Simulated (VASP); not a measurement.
# Cs (P6_3/mmc) in VASP: a series of runs

The runs below take Cs through single point, with PBE.

Program: VASP 6.6.1. These are calculated values, not measurements. Logs are shortened: lines on timing, memory, paths and dates and some standing lists are left out, and cuts for length are marked.

## (1) The cell of the first run

The structure is hexagonal, space group P6_3/mmc (No. 194). Conventional cell: a = 5.476 Å, b = 5.476 Å, c = 27.023 Å, α = 90.00°, β = 90.00°, γ = 120.00°.

This isn't the form of Cs at room conditions, which is bcc.

## (2) Single point, PBE

File INCAR:

```
SYSTEM = Cs
PREC = Accurate
ENCUT = 500
EDIFF = 1E-6
ISMEAR = 0
SIGMA = 0.1
LREAL = .False.
LASPH = .True.
NELM = 120
ALGO = Normal
ISIF = 2
LWAVE = .False.
LCHARG = .False.
GGA = PE
NBANDS = 36
GGA_COMPAT = .False.
```

File KPOINTS:

```
Automatic mesh
0
Gamma
  9 9 2
  0 0 0
```

File POSCAR:

```
Cs
1.0
    5.4761060481      0.0000000000      0.0000000000
   -2.7380530240      4.7424469515      0.0000000000
    0.0000000000      0.0000000000     27.0225693469
Cs
6
Direct
    0.0000000000      0.0000000000      0.0000000000
    0.3333333333      0.6666666667      0.1666666667
    0.6666666667      0.3333333333      0.3333333333
    0.0000000000      0.0000000000      0.5000000000
    0.6666666667      0.3333333333      0.6666666667
    0.3333333333      0.6666666667      0.8333333333
```

Potentials or basis: VASP PAW PBE potentials, release 64 (Cs_sv).

Run with:

```bash
$ cat potpaw_PBE.64/Cs_sv/POTCAR > POTCAR
$ mpirun -np 1 vasp_std > vasp.out
```

OUTCAR:

```text
SYSTEM = Cs
   PREC = Accurate
   ENCUT = 500
   EDIFF = 1E-6
   ISMEAR = 0
   LREAL = .False.
   LASPH = .True.
   NELM = 120
   ISIF = 2
   GGA = PE

 ion  position               nearest neighbor table
   1  0.000  0.000  0.000-
   2  0.333  0.667  0.167-
   3  0.667  0.333  0.333-
   4  0.000  0.000  0.500-
   5  0.667  0.333  0.667-
   6  0.333  0.667  0.833-

  LATTYP: Found a hexagonal cell.
 ALAT       =     5.4761060481
 C/A-ratio  =     4.9346322203

  Lattice vectors:

 A1 = (   5.4761060481,   0.0000000000,   0.0000000000)
 A2 = (  -2.7380530240,   4.7424469515,   0.0000000000)
 A3 = (   0.0000000000,   0.0000000000,  27.0225693469)

Analysis of symmetry for initial positions (statically):
=====================================================================
 Subroutine PRICEL returns:
 Original cell was already a primitive cell.

 Routine SETGRP: Setting up the symmetry group for a
 hexagonal supercell.

 Subroutine GETGRP returns: Found 24 space group operations
 (whereof 12 operations were pure point group operations)
 out of a pool of 24 trial point group operations.

The static configuration has the point symmetry D_3h.
 The point group associated with its full space group is D_6h.

Analysis of symmetry for dynamics (positions and initial velocities):
=====================================================================
 Subroutine PRICEL returns:
 Original cell was already a primitive cell.

 Routine SETGRP: Setting up the symmetry group for a
 hexagonal supercell.

 Subroutine GETGRP returns: Found 24 space group operations
 (whereof 12 operations were pure point group operations)
 out of a pool of 24 trial point group operations.

The dynamic configuration has the point symmetry D_3h.
 The point group associated with its full space group is D_6h.

 Subroutine INISYM returns: Found 24 space group operations
 (whereof 12 operations are pure point group operations),
 and found     1 'primitive' translations

----------------------------------------------------------------------------------------

                                     Primitive cell

  volume of cell :     701.7800

  direct lattice vectors                    reciprocal lattice vectors
     5.476106048  0.000000000  0.000000000     0.182611511  0.105430805  0.000000000
    -2.738053024  4.742446951  0.000000000     0.000000000  0.210861610  0.000000000
     0.000000000  0.000000000 27.022569347     0.000000000  0.000000000  0.037006104

  length of vectors
     5.476106048  5.476106048 27.022569347     0.210861610  0.210861610  0.037006104

  position of ions in fractional coordinates (direct lattice)
     0.000000000  0.000000000  0.000000000
     0.333333333  0.666666667  0.166666667
     0.666666667  0.333333333  0.333333333
     0.000000000  0.000000000  0.500000000
     0.666666667  0.333333333  0.666666667
     0.333333333  0.666666667  0.833333333

  ion indices of the primitive-cell ions
   primitive index   ion index
                 1           1
                 2           2
                 3           3
                 4           4
                 5           5
                 6           6

----------------------------------------------------------------------------------------

 KPOINTS: Automatic mesh

Automatic generation of k-mesh.
 Grid dimensions read from file:
 generate k-points for:    9    9    2

 Generating k-lattice:

  Cartesian coordinates                     Fractional coordinates (reciprocal lattice)
     0.020290168  0.011714534  0.000000000     0.111111111 -0.000000000  0.000000000
     0.000000000  0.023429068  0.000000000     0.000000000  0.111111111  0.000000000
     0.000000000  0.000000000  0.018503052     0.000000000  0.000000000  0.500000000

  Length of vectors
     0.023429068  0.023429068  0.018503052

  Shift w.r.t. Gamma in fractional coordinates (k-lattice)
     0.000000000  0.000000000  0.000000000

 Subroutine IBZKPT returns following result:
 ===========================================

 Found     24 irreducible k-points:

 Following reciprocal coordinates:
            Coordinates               Weight
  0.000000  0.000000  0.000000      1.000000
  0.111111 -0.000000  0.000000      6.000000
  0.222222 -0.000000  0.000000      6.000000
  0.333333  0.000000  0.000000      6.000000
  0.444444 -0.000000  0.000000      6.000000
  0.111111  0.111111  0.000000      6.000000
[... 16 lines left out ...]
  0.333333  0.222222  0.500000     12.000000
  0.333333  0.333333  0.500000      2.000000
   k-points           NKPTS =     24   k-points in BZ     NKDIM =     24   number of bands    NBANDS=     36
   number of dos      NEDOS =    301   number of ions     NIONS =      6
   total plane-waves  NPLWV = 320000
   dimension x,y,z NGX =    40 NGY =   40 NGZ =  200
   dimension x,y,z NGXF=    80 NGYF=   80 NGZF=  400
   ions per type =               6
   NGX,Y,Z   is equivalent  to a cutoff of  12.14, 12.14, 12.30 a.u.
   NGXF,Y,Z  is equivalent  to a cutoff of  24.29, 24.29, 24.61 a.u.
 SYSTEM =  Cs
   PREC   = accura    normal or accurate (medium, high low for compatibility)
   ISTART =      0    job   : 0-new  1-cont  2-samecut
   ICHARG =      2    charge: 1-file 2-atom 10-const
   ISPIN  =      1    spin polarized calculation?
   LNONCOLLINEAR =      F non collinear calculations
   LSORBIT =      F    spin-orbit coupling
   LASPH  =      T    aspherical Exc in radial PAW
   ENCUT  =  500.0 eV  36.75 Ry    6.06 a.u.   9.98  9.98 49.27*2*pi/ulx,y,z
   NELM   =    120;   NELMIN=  2; NELMDL= -5     # of ELM steps
   EDIFF  = 0.1E-05   stopping-criterion for ELM
   LREAL  =      F    real-space projection
   EDIFFG = 0.1E-04   stopping-criterion for IOM
   NSW    =      0    number of steps for IOM
   IBRION =     -1    ionic relax: 0-MD 1-quasi-New 2-CG
   NFREE  =      0    steps in history (QN), initial steepest desc. (CG)
   ISIF   =      2    stress and relaxation
   ISYM   =      2    0-nonsym 1-usesym 2-fastsym
   POTIM  = 0.5000    time-step for ionic-motion
   TEBEG  =    0.0;   TEEND  =   0.0 temperature during run
   PSTRESS=    0.0 pullay stress
   NELECT =      54.0000    total number of electrons
   NUPDOWN=      -1.0000    fix difference up-down
   EMIN   =  10.00;   EMAX   =-10.00  energy-range for DOS
   EFERMI =   0.00;   METHOD = LEGACY
   ISMEAR =     0;   SIGMA  =   0.10  broadening in eV -4-tet -1-fermi 0-gaus
   EFERMI_NEDOS =   21; number of points for ismear=-14 and -15
   IALGO  =     38    algorithm
   IMIX   =      4    mixing-type and parameters
     AMIX     =   0.40;   BMIX     =  1.00
     AMIX_MAG =   1.60;   BMIX_MAG =  1.00
  volume/ion in A,a.u.               =     116.96       789.31
  Fermi-wavevector in a.u.,A,eV,Ry     =   0.696315  1.315845  6.596847  0.484855
  Thomas-Fermi vector in A             =   1.779331
   LORBIT       =      0    0 simple, 1 ext, 2 COOP (PROOUT), +10 PAW based schemes
   GGA     = PE    functional components
   LHFCALC =     F    Hartree Fock is set to
   AEXX    =    0.0000 exact exchange contribution
   IVDW    =     0    specifies the selected vdW correction
   LEPSILON=     F    determine dielectric tensor
   LRPA    =     F    only Hartree local field effects (RPA)
 non-spin polarized calculation
 Gauss-broadening in eV      SIGMA  =   0.10
  energy-cutoff  :      500.00
  volume of cell :      701.78
 maximum number of plane-waves:     17868
 NGX is ok and might be reduce to    40

 number of electron      53.9999997 magnetization

 Free energy of the ion-electron system (eV)
  ---------------------------------------------------
  ext. energy  EPLUGINS =         0.00000000
  ---------------------------------------------------
  free energy    TOTEN  =        -5.12787621 eV

  energy without entropy =       -5.08728969  energy(sigma->0) =       -5.10758295

 E-fermi :   0.4277     XC(G=0):  -5.3639

 val. band max:        0.4206111371   @ k =   0.3333   0.1111   0.5000
 cond. band min:       0.4524590376   @ k =   0.1111   0.1111   0.5000
 fundamental gap:      0.0318479006
 Fermi energy:         0.4277110831

 k-point     1 :       0.0000    0.0000    0.0000
  band No.  band energies     occupation
      1     -23.4504      2.00000
      2     -23.4491      2.00000
      3     -23.4490      2.00000
      4     -23.4464      2.00000
      5     -23.4463      2.00000
      6     -23.4450      2.00000
[... 28 lines left out ...]
     35       2.3827      0.00000
     36       2.7430      0.00000

 k-point     2 :       0.1111   -0.0000    0.0000
  band No.  band energies     occupation
      1     -23.4498      2.00000
      2     -23.4486      2.00000
      3     -23.4485      2.00000
      4     -23.4461      2.00000
      5     -23.4460      2.00000
      6     -23.4447      2.00000
[... 28 lines left out ...]
     35       2.3321      0.00000
     36       2.4745      0.00000

 k-point     3 :       0.2222   -0.0000    0.0000
  band No.  band energies     occupation
      1     -23.4483      2.00000
      2     -23.4473      2.00000
      3     -23.4472      2.00000
      4     -23.4451      2.00000
      5     -23.4450      2.00000
      6     -23.4440      2.00000
[... 28 lines left out ...]
     35       2.0219      0.00000
     36       2.0379      0.00000
[... 742 lines left out ...]
 k-point    23 :       0.3333    0.2222    0.5000
  band No.  band energies     occupation
      1     -23.4442      2.00000
      2     -23.4442      2.00000
      3     -23.4437      2.00000
      4     -23.4437      2.00000
      5     -23.4431      2.00000
      6     -23.4431      2.00000
[... 28 lines left out ...]
     35       1.5296      0.00000
     36       1.5297      0.00000

 k-point    24 :       0.3333    0.3333    0.5000
  band No.  band energies     occupation
      1     -23.4435      2.00000
      2     -23.4435      2.00000
      3     -23.4435      2.00000
      4     -23.4435      2.00000
      5     -23.4433      2.00000
      6     -23.4433      2.00000
[... 28 lines left out ...]
     35       1.2736      0.00000
     36       1.2736      0.00000

------------------------ aborting loop because EDIFF is reached ----------------------------------------

  FORCE on cell =-STRESS in cart. coord.  units (eV):
  Direction    XX          YY          ZZ          XY          YZ          ZX
  --------------------------------------------------------------------------------------
  -------------------------------------------------------------------------------------
  Total       -0.0387699     -0.0387699      0.0260830     -0.0000000     -0.0000000      0.0000000
  in kB       -0.0885124     -0.0885124      0.0595481     -0.0000000     -0.0000000      0.0000000
  external PRESSURE =      -0.0391589 kB  Pullay stress =       0.0000000 kB

 VOLUME and BASIS-vectors are now :
 -----------------------------------------------------------------------------
  energy-cutoff  :      500.00
  volume of cell :      701.78
      direct lattice vectors                 reciprocal lattice vectors
     5.476106048  0.000000000  0.000000000     0.182611511  0.105430805  0.000000000
    -2.738053024  4.742446951  0.000000000     0.000000000  0.210861610  0.000000000
     0.000000000  0.000000000 27.022569347     0.000000000  0.000000000  0.037006104

 POSITION                                       TOTAL-FORCE (eV/Angst)
 -----------------------------------------------------------------------------------
      0.00000      0.00000      0.00000        -0.000000      0.000000      0.000000
     -0.00000      3.16163      4.50376        -0.000000     -0.000000     -0.000184
      2.73805      1.58082      9.00752         0.000000     -0.000000      0.000184
      0.00000      0.00000     13.51128        -0.000000      0.000000      0.000000
      2.73805      1.58082     18.01505        -0.000000     -0.000000     -0.000184
     -0.00000      3.16163     22.51881         0.000000      0.000000      0.000184
 -----------------------------------------------------------------------------------
    total drift:                               -0.000000      0.000000     -0.000000

  FREE ENERGIE OF THE ION-ELECTRON SYSTEM (eV)
  ---------------------------------------------------
  free  energy   TOTEN  =        -5.1278762051 eV

  energy  without entropy=       -5.0872896851  energy(sigma->0) =       -5.10758295
```

It took 6 min on 1 thread of Intel Xeon Platinum 8259CL at 2.50GHz (Skylake/Cascade Lake), shared host; peak memory 0.84 GiB.

Results:

- Free energy: -5.1279 eV
- Pressure: 0.0 GPa
- Band gap on the k mesh: zero (bands 27 and 28 overlap by 1.71 eV)

Caveat: spin-orbit coupling is left out, which moves the levels of the heavy elements.

## (3) Single point, PBE

File INCAR:

```
PREC = Accurate ; ENCUT = 500
EDIFF = 1E-6 ; ISMEAR = 0
SIGMA = 0.1 ; LREAL = False
LASPH = True ; NELM = 120
ALGO = Normal ; ISIF = 2
LWAVE = False ; LCHARG = True
GGA = PE ; LELF = True
LVHAR = True ; NBANDS = 16
GGA_COMPAT = False
```

File KPOINTS:

```
Automatic mesh
0
Gamma
  9 9 6
```

File POSCAR:

```
Cs
1.0
    5.4761060481     -0.0000002925      0.0000000000
   -2.7380527708      4.7424470977      0.0000000000
    0.0000000000      0.0000000000      9.0075231156
Cs
2
Direct
    0.0000000000      0.0000000000      0.0000000000
    0.3333333333      0.6666666667      0.5000000000
```

Potentials or basis: VASP PAW PBE potentials, release 64 (Cs_sv).

Run with:

```bash
$ cat potpaw_PBE.64/Cs_sv/POTCAR > POTCAR
$ mpirun -np 1 vasp_std > vasp.out
```

OUTCAR:

```text
PREC = Accurate
   ENCUT = 500
   EDIFF = 1E-6
   ISMEAR = 0
   LREAL = False
   LASPH = True
   NELM = 120
   ISIF = 2
   GGA = PE

 ion  position               nearest neighbor table
   1  0.000  0.000  0.000-
   2  0.333  0.667  0.500-

  LATTYP: Found a hexagonal cell.
 ALAT       =     5.4761060481
 C/A-ratio  =     1.6448774068

  Lattice vectors:

 A1 = (   5.4761060481,  -0.0000002925,   0.0000000000)
 A2 = (  -2.7380527708,   4.7424470977,   0.0000000000)
 A3 = (   0.0000000000,   0.0000000000,   9.0075231156)

Analysis of symmetry for initial positions (statically):
=====================================================================
 Subroutine PRICEL returns:
 Original cell was already a primitive cell.

 Routine SETGRP: Setting up the symmetry group for a
 hexagonal supercell.

 Subroutine GETGRP returns: Found 24 space group operations
 (whereof 12 operations were pure point group operations)
 out of a pool of 24 trial point group operations.

[... 156 lines left out ...]

 Free energy of the ion-electron system (eV)
  ---------------------------------------------------
  ext. energy  EPLUGINS =         0.00000000
  ---------------------------------------------------
  free energy    TOTEN  =        -1.70970536 eV

  energy without entropy =       -1.69607865  energy(sigma->0) =       -1.70289200

 E-fermi :   0.4274     XC(G=0):  -5.3637

 val. band max:        0.4220745094   @ k =   0.3333   0.1111   0.5000
 cond. band min:       0.4521209513   @ k =   0.1111   0.1111   0.1667
 fundamental gap:      0.0300464419
 Fermi energy:         0.4273867232

 k-point     1 :       0.0000    0.0000    0.0000
  band No.  band energies     occupation
      1     -23.4496      2.00000
      2     -23.4443      2.00000
      3     -10.3231      2.00000
      4     -10.2134      2.00000
      5     -10.2134      2.00000
      6     -10.1975      2.00000
[... 433 lines left out ...]
      3     -10.2901      2.00000
      4     -10.2832      2.00000
      5     -10.2832      2.00000
      6     -10.2584      2.00000
[... 8 lines left out ...]
     15       2.6077      0.00000
     16       3.5184      0.00000

 [... further k-points ...]
[... 5 lines left out ...]
  --------------------------------------------------------------------------------------
  -------------------------------------------------------------------------------------
  Total       -0.0123974     -0.0123974      0.0020513      0.0000000      0.0000000      0.0000000
  in kB       -0.0849105     -0.0849105      0.0140496      0.0000000      0.0000000      0.0000000
  external PRESSURE =      -0.0519238 kB  Pullay stress =       0.0000000 kB

 VOLUME and BASIS-vectors are now :
 -----------------------------------------------------------------------------
  energy-cutoff  :      500.00
  volume of cell :      233.93
      direct lattice vectors                 reciprocal lattice vectors
     5.476106048 -0.000000293  0.000000000     0.182611517  0.105430795  0.000000000
    -2.738052771  4.742447098  0.000000000     0.000000011  0.210861610  0.000000000
     0.000000000  0.000000000  9.007523116     0.000000000  0.000000000  0.111018311

 POSITION                                       TOTAL-FORCE (eV/Angst)
 -----------------------------------------------------------------------------------
      0.00000      0.00000      0.00000        -0.000000     -0.000000      0.000000
      0.00000      3.16163      4.50376         0.000000      0.000000      0.000000
 -----------------------------------------------------------------------------------
    total drift:                                0.000000     -0.000000     -0.000000

  FREE ENERGIE OF THE ION-ELECTRON SYSTEM (eV)
  ---------------------------------------------------
  free  energy   TOTEN  =        -1.7097053562 eV

  energy  without entropy=       -1.6960786475  energy(sigma->0) =       -1.70289200
```

OSZICAR:

```text
N       E                     dE             d eps       ncg     rms          rms(c)
DAV:   1     0.127240022494E+03    0.12724E+03   -0.57950E+03  1536   0.805E+02
DAV:   2     0.152822823214E+02   -0.11196E+03   -0.10757E+03  2448   0.143E+02
DAV:   3    -0.135279943404E+01   -0.16635E+02   -0.16560E+02  2008   0.578E+01
DAV:   4    -0.170404470877E+01   -0.35125E+00   -0.35121E+00  2056   0.994E+00
DAV:   5    -0.170666670124E+01   -0.26220E-02   -0.26220E-02  2104   0.874E-01    0.179E-01
DAV:   6    -0.170767684075E+01   -0.10101E-02   -0.28444E-03  2112   0.248E-01    0.123E-01
DAV:   7    -0.170943301705E+01   -0.17562E-02   -0.51274E-03  1792   0.336E-01    0.509E-02
DAV:   8    -0.170970324409E+01   -0.27023E-03   -0.33646E-04  2032   0.891E-02    0.100E-02
DAV:   9    -0.170970590878E+01   -0.26647E-05   -0.18834E-05  2112   0.200E-02    0.439E-03
DAV:  10    -0.170970535616E+01    0.55262E-06   -0.20116E-06  1632   0.488E-03
   1 F= -.17097054E+01 E0= -.17028920E+01  d E =-.136267E-01
```

stdout:

```text
POSCAR found type information on POSCAR Cs
 POSCAR found :  1 types and       2 ions
 scaLAPACK will be used
 LDA part: xc-table for (Slater+PW92), standard interpolation
 POSCAR, INCAR and KPOINTS ok, starting setup
 FFT: planning ... GRIDC
 FFT: planning ... GRID_SOFT
 FFT: planning ... GRID
 WAVECAR not read
 entering main loop
```

Run time: 3.4 min. Hardware: 1 thread of Oxide Virtual Turin-like, shared host; peak memory 0.36 GiB.

What came out:

| Quantity | Value |
| --- | --- |
| Free energy | -1.7097 eV |
| Pressure | 0.0 GPa |
| Band gap on the k mesh | zero (bands 9 and 10 overlap by 1.86 eV) |

Levels at points of the mesh, in eV from the Fermi level:
```
           k point  band 6  band 7  band 8  band 9  band 10  band 11  band 12  band 13
(0.00, 0.00, 0.00)  -10.62  -10.62  -10.62   -1.68    -0.06     0.71     2.37     2.37
(0.00, 0.00, 0.50)  -10.63  -10.63  -10.63   -1.08    -1.08     1.60     1.60     2.38
```

Caveat: spin-orbit coupling is left out, which moves the levels of the heavy elements.

The gap in the log of VASP goes by the Fermi energy; the results here count the filled bands.